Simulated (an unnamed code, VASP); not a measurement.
**Al in VASP and in the unnamed code**

File INCAR:

```
PREC = Accurate
ENCUT = 500
EDIFF = 1E-6
ISMEAR = -1
SIGMA = 0.05
LREAL = False
LASPH = True
NELM = 120
ALGO = Normal
ISIF = 2
LWAVE = False
LCHARG = False
GGA = RE
NBANDS = 8
GGA_COMPAT = False
```

KPOINTS

```
regular mesh
0
Gamma
  17 17 17
```

POSCAR

```
Al
1.0
   -1.6051553710      1.6051553710      1.6051553710
    1.6051553710     -1.6051553710      1.6051553710
    1.6051553710      1.6051553710     -1.6051553710
Al
1
Direct
    0.0000000000      0.0000000000      0.0000000000
```

Input for the unnamed code:

```yaml
crystal:
  lattice:
    - [-1.605155371, 1.605155371, 1.605155371]
    - [1.605155371, -1.605155371, 1.605155371]
    - [1.605155371, 1.605155371, -1.605155371]
  atoms:
    - { symbol: Al, position: [0.0, 0.0, 0.0] }
kpoints:
  mp_grid: { grid: [17, 17, 17] }
  band_path:
    path:
      - [0.0, 0.0, 0.0]
      - [0.5, -0.5, 0.5]
      - [0.0, 0.0, 0.5]
      - [0.0, 0.0, 0.0]
      - [0.25, 0.25, 0.25]
      - [0.5, -0.5, 0.5]
      - [0.25, 0.25, 0.25]
      - [0.0, 0.0, 0.5]
    npoints: 14
scf:
  occupations: { method: fermi_dirac, width: 0.05 }
hamiltonian:
  xc: revpbe
  pseudopotentials: { kind: all_electron, lapw: { basis_error: 0.001 } }
output:
  forces: true
  stress: true
  eigenvalues: true
  populations: true
```

Alike in both runs: task single point; functional revPBE; k mesh 17 × 17 × 17; occupations fermi-dirac, width 0.05 eV; no spin polarisation.

```csv
,VASP,unnamed code
version,VASP 6.6.1,unnamed code
potentials or method,"VASP PAW PBE potentials, release 64 (Al), cutoff 500 eV","all-electron LAPW, scalar-relativistic"
```

```tsv
	VASP	unnamed code	unnamed code less VASP
gap on the k mesh at the Fermi level (eV)	none	none	-
pressure (GPa)	2.4	2.6	+0.18
```

VASP's potentials were made for PBE, not for revPBE. A gap of «none» marks a metal or a gap that the smearing closes. The unnamed code ran all-electron here, and VASP with PAW potentials.

Run times:

- unnamed code: 5.5 s of wall time on 1 thread of an AMD EPYC 7R43 (Zen 3), started by `dft run input.yaml --threads 1 --pin off --max-ram 2048MiB --backend cpu --events-out ev --progress --plain --runs-dir out`.

Each run was timed once on a host shared with other jobs, which can slow it. A time includes anything else that the run computed. The unnamed code was a development build. These times show the scale of the cost.
